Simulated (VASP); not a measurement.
# ScAl3N4 (Cm) in VASP: notebook, part 2 of 2

VASP 6.6.1. The steps go on from the part before.

**4. Single point, PBEsol (strained cell)**

INCAR reads:

```
SYSTEM = ScAl3N4
  PREC = Accurate
  ENCUT = 600
  EDIFF = 1E-6
  ISMEAR = 0
  SIGMA = 0.02
  LREAL = .FALSE.
  LASPH = .TRUE.
  NELM = 120
  ALGO = Normal
  ISIF = 2
  LWAVE = .FALSE.
  LCHARG = .TRUE.
  GGA = PS
  LELF = .TRUE.
  LVHAR = .TRUE.
  NBANDS = 30
  GGA_COMPAT = .FALSE.
```

KPOINTS reads:

```
Automatic mesh
0
G
  8 6 8
  0 0 0
```

POSCAR reads:

```
ScAl3N4
1.0
   -3.1762042964      0.0000000000      0.0000000000
    0.0000000000      5.5471673769     -0.0022377384
    1.5881021482     -2.7715850340     -5.0613549938
Sc Al N
1 3 4
Direct
    0.0059291898      0.3363302074      0.0118583796
    0.4999595423      0.8364042278     -0.0000809154
    0.7538069791      0.4169469458      0.5076139583
    0.2461492338      0.9170287797      0.4922984676
    0.8004356978      0.1310045623      0.6008713955
    0.3055267492      0.6425223499      0.6110534985
    0.5673727530      0.2131983969      0.1347455060
    0.0568198550      0.7425645302      0.1136397100
```

Potentials or basis: VASP PAW PBE potentials, release 64 (Sc_sv, Al, N).

On the command line:

```sh
$ cat potpaw_PBE.64/Sc_sv/POTCAR potpaw_PBE.64/Al/POTCAR potpaw_PBE.64/N/POTCAR > POTCAR
$ mpirun -np 1 vasp_std > vasp.out
```

OUTCAR:

```text
SYSTEM = ScAl3N4
   PREC = Accurate
   ENCUT = 600
   EDIFF = 1E-6
   ISMEAR = 0
   LREAL = .FALSE.
   LASPH = .TRUE.
   NELM = 120
   ISIF = 2
   GGA = PS

 ion  position               nearest neighbor table
   1  0.006  0.336  0.012-   7 1.99   7 1.99   8 2.04   5 2.08   4 3.08   3 3.11   3 3.11   3 3.15
                             2 3.17   2 3.17   4 3.20   4 3.20   2 3.23   2 3.23
   2  0.500  0.836  1.000-   7 1.85   8 1.88   8 1.88   6 1.97   4 3.09   4 3.09   3 3.11   3 3.11
                             3 3.15   1 3.17   1 3.17   4 3.17   1 3.23   1 3.23
   3  0.754  0.417  0.508-   7 1.89   5 1.90   6 1.93   6 1.93   2 3.11   2 3.11   1 3.11   1 3.11
                             2 3.15   1 3.15   4 3.16   4 3.16   4 3.23   4 3.23
   4  0.246  0.917  0.492-   5 1.90   5 1.90   8 1.92   6 1.95   1 3.08   2 3.09   2 3.09   3 3.16
                             3 3.16   2 3.17   1 3.20   1 3.20   3 3.23   3 3.23
   5  0.800  0.131  0.601-   4 1.90   4 1.90   3 1.90   1 2.08
   6  0.306  0.643  0.611-   3 1.93   3 1.93   4 1.95   2 1.97
   7  0.567  0.213  0.135-   2 1.85   3 1.89   1 1.99   1 1.99
   8  0.057  0.743  0.114-   2 1.88   2 1.88   4 1.92   1 2.04

  LATTYP: Found a base centered monoclinic cell.
 ALAT       =    11.5410567929
 B/A-ratio  =     0.2752091384
 C/A-ratio  =     0.4806464371
 COS(beta)  =    -0.4799461778

  Lattice vectors:

 A1 = (   1.5881021482,  -2.7715850340,  -5.0613549938)
 A2 = (  -1.5881021482,  -2.7715850340,  -5.0613549938)
 A3 = (   0.0000000000,   5.5471673769,  -0.0022377384)

Analysis of symmetry for initial positions (statically):
=====================================================================
 Subroutine PRICEL returns:
 Original cell was already a primitive cell.

 Routine SETGRP: Setting up the symmetry group for a
 base centered monoclinic supercell.

 Subroutine GETGRP returns: Found  2 space group operations
 (whereof  2 operations were pure point group operations)
 out of a pool of  4 trial point group operations.

The static configuration has the point symmetry C_1h.

Analysis of symmetry for dynamics (positions and initial velocities):
=====================================================================
 Subroutine PRICEL returns:
 Original cell was already a primitive cell.

 Routine SETGRP: Setting up the symmetry group for a
 base centered monoclinic supercell.

 Subroutine GETGRP returns: Found  2 space group operations
 (whereof  2 operations were pure point group operations)
 out of a pool of  4 trial point group operations.

The dynamic configuration has the point symmetry C_1h.

 Subroutine INISYM returns: Found  2 space group operations
 (whereof  2 operations are pure point group operations),
 and found     1 'primitive' translations

----------------------------------------------------------------------------------------

                                     Primitive cell

  volume of cell :      89.1954

  direct lattice vectors                    reciprocal lattice vectors
    -3.176204296  0.000000000  0.000000000    -0.314841209 -0.000039842 -0.098765958
     0.000000000  5.547167377 -0.002237738     0.000000000  0.180232374 -0.098694787
     1.588102148 -2.771585034 -5.061354994     0.000000000 -0.000079685 -0.197531915

  length of vectors
     3.176204296  5.547167828  5.985070293     0.329969245  0.205485692  0.197531932

  position of ions in fractional coordinates (direct lattice)
     0.005929190  0.336330207  0.011858380
     0.499959542  0.836404228  0.999919085
     0.753806979  0.416946946  0.507613958
     0.246149234  0.917028780  0.492298468
     0.800435698  0.131004562  0.600871396
     0.305526749  0.642522350  0.611053498
[... 71 lines left out ...]
   dimension x,y,z NGXF=    56 NGYF=   96 NGZF=   96
   ions per type =               1   3   4
   NGX,Y,Z   is equivalent  to a cutoff of  14.66, 14.39, 13.33 a.u.
   NGXF,Y,Z  is equivalent  to a cutoff of  29.31, 28.77, 26.67 a.u.
 SYSTEM =  ScAl3N4
   PREC   = accura    normal or accurate (medium, high low for compatibility)
   ISTART =      0    job   : 0-new  1-cont  2-samecut
   ICHARG =      2    charge: 1-file 2-atom 10-const
   ISPIN  =      1    spin polarized calculation?
   LNONCOLLINEAR =      F non collinear calculations
   LSORBIT =      F    spin-orbit coupling
   LASPH  =      T    aspherical Exc in radial PAW
   ENCUT  =  600.0 eV  44.10 Ry    6.64 a.u.   6.34 11.08 11.95*2*pi/ulx,y,z
   NELM   =    120;   NELMIN=  2; NELMDL= -5     # of ELM steps
   EDIFF  = 0.1E-05   stopping-criterion for ELM
   LREAL  =      F    real-space projection
   EDIFFG = 0.1E-04   stopping-criterion for IOM
   NSW    =      0    number of steps for IOM
   IBRION =     -1    ionic relax: 0-MD 1-quasi-New 2-CG
   NFREE  =      0    steps in history (QN), initial steepest desc. (CG)
   ISIF   =      2    stress and relaxation
   ISYM   =      2    0-nonsym 1-usesym 2-fastsym
   POTIM  = 0.5000    time-step for ionic-motion
   TEBEG  =    0.0;   TEEND  =   0.0 temperature during run
   PSTRESS=    0.0 pullay stress
   NELECT =      40.0000    total number of electrons
   NUPDOWN=      -1.0000    fix difference up-down
   EMIN   =  10.00;   EMAX   =-10.00  energy-range for DOS
   EFERMI =   0.00;   METHOD = LEGACY
   ISMEAR =     0;   SIGMA  =   0.02  broadening in eV -4-tet -1-fermi 0-gaus
   EFERMI_NEDOS =   21; number of points for ismear=-14 and -15
   IALGO  =     38    algorithm
   IMIX   =      4    mixing-type and parameters
     AMIX     =   0.40;   BMIX     =  1.00
     AMIX_MAG =   1.60;   BMIX_MAG =  1.00
  volume/ion in A,a.u.               =      11.15        75.24
  Fermi-wavevector in a.u.,A,eV,Ry     =   1.253085  2.367988 21.364183  1.570223
  Thomas-Fermi vector in A             =   2.386955
   LORBIT       =      0    0 simple, 1 ext, 2 COOP (PROOUT), +10 PAW based schemes
   GGA     = PS    functional components
   LHFCALC =     F    Hartree Fock is set to
   AEXX    =    0.0000 exact exchange contribution
   IVDW    =     0    specifies the selected vdW correction
   LEPSILON=     F    determine dielectric tensor
   LRPA    =     F    only Hartree local field effects (RPA)
 non-spin polarized calculation
 Gauss-broadening in eV      SIGMA  =   0.02
  energy-cutoff  :      600.00
  volume of cell :       89.20
 maximum number of plane-waves:      3007
 NGX is ok and might be reduce to    28

 number of electron      40.0000001 magnetization

 Free energy of the ion-electron system (eV)
  ---------------------------------------------------
  ext. energy  EPLUGINS =         0.00000000
  ---------------------------------------------------
  free energy    TOTEN  =       -65.02159842 eV

  energy without entropy =      -65.02159842  energy(sigma->0) =      -65.02159842

 E-fermi :   5.2875     XC(G=0): -11.0987

 val. band max:        5.1599118796   @ k =   0.5000   0.5000   0.2500
 cond. band min:       8.8898435397   @ k =   0.0000   0.0000   0.0000
 fundamental gap:      3.7299316601
 Fermi energy:         5.2875056642

 k-point     1 :       0.0000    0.0000    0.0000
  band No.  band energies     occupation
      1     -41.1114      2.00000
      2     -20.0623      2.00000
      3     -20.0489      2.00000
      4     -19.8512      2.00000
      5      -9.3206      2.00000
      6      -7.4552      2.00000
[... 781 lines left out ...]
     29      13.6373      0.00000
     30      14.6393      0.00000

 [... further k-points ...]

------------------------ aborting loop because EDIFF is reached ----------------------------------------

  FORCE on cell =-STRESS in cart. coord.  units (eV):
  Direction    XX          YY          ZZ          XY          YZ          ZX
  --------------------------------------------------------------------------------------
  -------------------------------------------------------------------------------------
  Total        2.8146169      2.7982629      0.0633382      0.0000000     -0.0054009      0.0000000
  in kB       50.5577163     50.2639562      1.1377158      0.0000000     -0.0970146      0.0000000
  external PRESSURE =      33.9864628 kB  Pullay stress =       0.0000000 kB

 VOLUME and BASIS-vectors are now :
 -----------------------------------------------------------------------------
  energy-cutoff  :      600.00
  volume of cell :       89.20
      direct lattice vectors                 reciprocal lattice vectors
    -3.176204296  0.000000000  0.000000000    -0.314841209 -0.000039842 -0.098765958
     0.000000000  5.547167377 -0.002237738     0.000000000  0.180232374 -0.098694787
     1.588102148 -2.771585034 -5.061354994     0.000000000 -0.000079685 -0.197531915

 POSITION                                       TOTAL-FORCE (eV/Angst)
 -----------------------------------------------------------------------------------
      0.00000      1.83281     -0.06077         0.000000      0.058170      0.291852
      0.00000      1.86831     -5.06282         0.000000     -0.056383      0.167519
     -1.58810      0.90598     -2.57015         0.000000      0.003040      0.124103
      0.00000      3.72247     -2.49375        -0.000000     -0.018678      0.112950
     -1.58810     -0.93866     -3.04152        -0.000000      0.003538     -0.065989
      0.00000      1.87059     -3.09420        -0.000000      0.014023     -0.125961
     -1.58810      0.80919     -0.68247        -0.000000     -0.062370     -0.313916
      0.00000      3.80417     -0.57683         0.000000      0.058661     -0.190558
 -----------------------------------------------------------------------------------
    total drift:                               -0.000002      0.000038      0.000020

  FREE ENERGIE OF THE ION-ELECTRON SYSTEM (eV)
  ---------------------------------------------------
  free  energy   TOTEN  =       -65.0215984238 eV

  energy  without entropy=      -65.0215984238  energy(sigma->0) =      -65.02159842
```

Wall time 8 min (1 thread of Oxide Virtual Turin-like, shared host); peak memory 0.44 GiB.

What came out:

```yaml
Free_energy: -65.0216 eV
Pressure: 3.4 GPa
Largest_force: 0.320 eV/Å
Band_gap_on_the_k_mesh: 3.73 eV (least direct gap 3.92 eV)
```

Forces on the atoms (eV/Å):
```
Sc   0.000  0.058  0.292
Al   0.000 -0.056  0.168
Al   0.000  0.003  0.124
Al   0.000 -0.019  0.113
N    0.000  0.004 -0.066
N    0.000  0.014 -0.126
N    0.000 -0.062 -0.314
N    0.000  0.059 -0.191
```

Levels at points of the mesh, in eV from the valence-band top:
```
           k point  band 18  band 19  band 20  band 21  band 22  band 23
(0.00, 0.00, 0.00)    -0.55    -0.44    -0.19     3.73     4.42     4.86
(0.50, 0.00, 0.00)    -0.95    -0.41    -0.25     4.34     4.62     5.11
(0.00, 0.50, 0.00)    -0.72    -0.43    -0.29     4.57     5.46     5.72
(0.50, 0.50, 0.00)    -1.02    -0.29    -0.01     4.22     4.42     4.92
(0.00, 0.00, 0.50)    -0.74    -0.52    -0.41     4.34     4.71     5.55
(0.00, 0.50, 0.50)    -0.98    -0.17    -0.08     4.73     5.19     5.66
```

Caveat: the cell differs from its parent crystal (strained cell); the cell stands under pressure; the PAW data sets were made with another functional, which shifts forces and pressure a little. A k mesh can miss the band edges.

**5. Single point, PBEsol**

INCAR reads:

```
PREC     = Accurate       # precision mode
ENCUT    = 600            # plane-wave cutoff, eV
EDIFF    = 1E-6           # SCF threshold, eV
ISMEAR   = 0              # smearing method
SIGMA    = 0.02           # smearing width, eV
LREAL    = F              # projectors in reciprocal space
LASPH    = T              # aspherical terms in the spheres
NELM     = 120            # most SCF steps
ALGO     = Normal         # electronic algorithm
ISIF     = 2              # what is computed and relaxed
LWAVE    = F              # write WAVECAR
LCHARG   = F              # write CHGCAR
GGA      = PS             # functional
NBANDS   = 30             # bands
GGA_COMPAT= F
```

KPOINTS reads:

```
Automatic mesh
0
Gamma
  8 6 8
```

POSCAR is that of step 4.

Potentials or basis: VASP PAW PBE potentials, release 64 (Sc_sv, Al, N).

On the command line:

```sh
$ cat potpaw_PBE.64/Sc_sv/POTCAR potpaw_PBE.64/Al/POTCAR potpaw_PBE.64/N/POTCAR > POTCAR
$ mpirun -np 1 vasp_std > vasp.out
```

OUTCAR:

```text
PREC = Accurate
   ENCUT = 600
   EDIFF = 1E-6
   ISMEAR = 0
   LREAL = F
   LASPH = T
   NELM = 120
   ISIF = 2
   GGA = PS

 ion  position               nearest neighbor table
   1  0.006  0.336  0.012-   7 1.99   7 1.99   8 2.04   5 2.08   4 3.08   3 3.11   3 3.11   3 3.15
                             2 3.17   2 3.17   4 3.20   4 3.20   2 3.23   2 3.23
   2  0.500  0.836  1.000-   7 1.85   8 1.88   8 1.88   6 1.97   4 3.09   4 3.09   3 3.11   3 3.11
                             3 3.15   1 3.17   1 3.17   4 3.17   1 3.23   1 3.23
   3  0.754  0.417  0.508-   7 1.89   5 1.90   6 1.93   6 1.93   2 3.11   2 3.11   1 3.11   1 3.11
                             2 3.15   1 3.15   4 3.16   4 3.16   4 3.23   4 3.23
   4  0.246  0.917  0.492-   5 1.90   5 1.90   8 1.92   6 1.95   1 3.08   2 3.09   2 3.09   3 3.16
                             3 3.16   2 3.17   1 3.20   1 3.20   3 3.23   3 3.23
   5  0.800  0.131  0.601-   4 1.90   4 1.90   3 1.90   1 2.08
   6  0.306  0.643  0.611-   3 1.93   3 1.93   4 1.95   2 1.97
   7  0.567  0.213  0.135-   2 1.85   3 1.89   1 1.99   1 1.99
   8  0.057  0.743  0.114-   2 1.88   2 1.88   4 1.92   1 2.04

  LATTYP: Found a base centered monoclinic cell.
 ALAT       =    11.5410567929
 B/A-ratio  =     0.2752091384
[... 207 lines left out ...]
      3     -20.0489      2.00000
      4     -19.8512      2.00000
      5      -9.3206      2.00000
      6      -7.4552      2.00000
[... 781 lines left out ...]
     29      13.6373      0.00000
     30      14.6393      0.00000

 [... further k-points ...]

------------------------ aborting loop because EDIFF is reached ----------------------------------------

  FORCE on cell =-STRESS in cart. coord.  units (eV):
  Direction    XX          YY          ZZ          XY          YZ          ZX
  --------------------------------------------------------------------------------------
  -------------------------------------------------------------------------------------
  Total        2.8146169      2.7982629      0.0633382      0.0000000     -0.0054009      0.0000000
  in kB       50.5577163     50.2639562      1.1377158      0.0000000     -0.0970146      0.0000000
  external PRESSURE =      33.9864628 kB  Pullay stress =       0.0000000 kB

 VOLUME and BASIS-vectors are now :
 -----------------------------------------------------------------------------
  energy-cutoff  :      600.00
  volume of cell :       89.20
      direct lattice vectors                 reciprocal lattice vectors
    -3.176204296  0.000000000  0.000000000    -0.314841209 -0.000039842 -0.098765958
     0.000000000  5.547167377 -0.002237738     0.000000000  0.180232374 -0.098694787
     1.588102148 -2.771585034 -5.061354994     0.000000000 -0.000079685 -0.197531915

 POSITION                                       TOTAL-FORCE (eV/Angst)
 -----------------------------------------------------------------------------------
      0.00000      1.83281     -0.06077         0.000000      0.058170      0.291852
      0.00000      1.86831     -5.06282         0.000000     -0.056383      0.167519
     -1.58810      0.90598     -2.57015         0.000000      0.003040      0.124103
      0.00000      3.72247     -2.49375        -0.000000     -0.018678      0.112950
     -1.58810     -0.93866     -3.04152        -0.000000      0.003538     -0.065989
      0.00000      1.87059     -3.09420        -0.000000      0.014023     -0.125961
     -1.58810      0.80919     -0.68247        -0.000000     -0.062370     -0.313916
      0.00000      3.80417     -0.57683         0.000000      0.058661     -0.190558
 -----------------------------------------------------------------------------------
    total drift:                               -0.000002      0.000038      0.000020

  FREE ENERGIE OF THE ION-ELECTRON SYSTEM (eV)
  ---------------------------------------------------
  free  energy   TOTEN  =       -65.0215984238 eV

  energy  without entropy=      -65.0215984238  energy(sigma->0) =      -65.02159842
```

OSZICAR:

```text
N       E                     dE             d eps       ncg     rms          rms(c)
DAV:   1     0.419057779418E+03    0.41906E+03   -0.20091E+04  6840   0.145E+03
DAV:   2    -0.208455951642E+02   -0.43990E+03   -0.42226E+03  7620   0.413E+02
DAV:   3    -0.744263117224E+02   -0.53581E+02   -0.52313E+02  9692   0.136E+02
DAV:   4    -0.766804581596E+02   -0.22541E+01   -0.22471E+01 10298   0.320E+01
DAV:   5    -0.767111942621E+02   -0.30736E-01   -0.30716E-01  8790   0.363E+00    0.231E+01
DAV:   6    -0.650055274774E+02    0.11706E+02   -0.47044E+01 11000   0.474E+01    0.898E+00
DAV:   7    -0.651180728314E+02   -0.11255E+00   -0.33174E+00 10216   0.127E+01    0.644E+00
DAV:   8    -0.650287206332E+02    0.89352E-01   -0.23432E-01 10208   0.424E+00    0.137E+00
DAV:   9    -0.650227869782E+02    0.59337E-02   -0.15547E-02  9536   0.107E+00    0.445E-01
DAV:  10    -0.650215108688E+02    0.12761E-02   -0.11858E-02 10064   0.757E-01    0.191E-01
DAV:  11    -0.650216153273E+02   -0.10446E-03   -0.84447E-04 10190   0.246E-01    0.682E-02
DAV:  12    -0.650215976118E+02    0.17715E-04   -0.14879E-04 10048   0.140E-01    0.211E-02
DAV:  13    -0.650215989886E+02   -0.13768E-05   -0.14501E-05  7992   0.265E-02    0.108E-02
DAV:  14    -0.650215984238E+02    0.56482E-06   -0.27719E-06  7766   0.182E-02
   1 F= -.65021598E+02 E0= -.65021598E+02  d E =-.162818E-21
```

stdout:

```text
POSCAR found type information on POSCAR ScAlN
 POSCAR found :  3 types and       8 ions
 scaLAPACK will be used
 -----------------------------------------------------------------------------
|                                                                             |
|                                                                             |
|     You enforced a specific xc type in the INCAR file but a different       |
|     I HOPE YOU KNOW WHAT YOU ARE DOING!                                     |
|                                                                             |
 -----------------------------------------------------------------------------

 LDA part: xc-table for (Slater+PW92), standard interpolation
 POSCAR, INCAR and KPOINTS ok, starting setup
 FFT: planning ... GRIDC
 FFT: planning ... GRID_SOFT
 FFT: planning ... GRID
 WAVECAR not read
 entering main loop
```

Wall time 7.7 min (1 thread of Oxide Virtual Turin-like, shared host); peak memory 0.44 GiB.

What came out:

| Property | Result |
| --- | --- |
| Free energy | -65.0216 eV |
| Pressure | 3.4 GPa |
| Largest force | 0.320 eV/Å |
| Band gap on the k mesh | 3.73 eV (least direct gap 3.92 eV) |

Forces on the atoms (eV/Å):
```
Sc   0.000  0.058  0.292
Al   0.000 -0.056  0.168
Al   0.000  0.003  0.124
Al   0.000 -0.019  0.113
N    0.000  0.004 -0.066
N    0.000  0.014 -0.126
N    0.000 -0.062 -0.314
N    0.000  0.059 -0.191
```

Caveat: the cell stands under pressure; the PAW data sets were made with another functional, which shifts forces and pressure a little. A k mesh can miss the band edges.

**6. Summary**

```tsv
cell	gap on the mesh (eV)	pressure (GPa)	largest force (eV/Å)
a = 3.176, b = 5.547, c = 5.992 Å, angles 117.5, 105.4, 90.0°, 8 atoms	3.72	3.1	0.34
a = 3.176, b = 5.547, c = 5.976 Å, angles 117.6, 105.4, 90.0°, 8 atoms	3.75	3.8	0.29
a = 3.176, b = 5.547, c = 5.985 Å, angles 117.6, 105.4, 90.0°, 8 atoms	3.73	3.4	0.32
```

Alike in all rows: task single point; level PBEsol; potentials or basis VASP PAW PBE potentials, release 64 (Sc_sv, Al, N); no spin polarisation; k mesh 8 × 6 × 8; cutoff (eV) 600; smearing gaussian 0.02 eV.

Caveats: the PAW data sets were made with another functional, which shifts forces and pressure a little; the cell stands under pressure (at least some runs); the stress differs along the axes, from -0 to 5 GPa (at least some runs).

Total energies depend on the potentials used, so only differences within one code and one set of settings carry meaning.
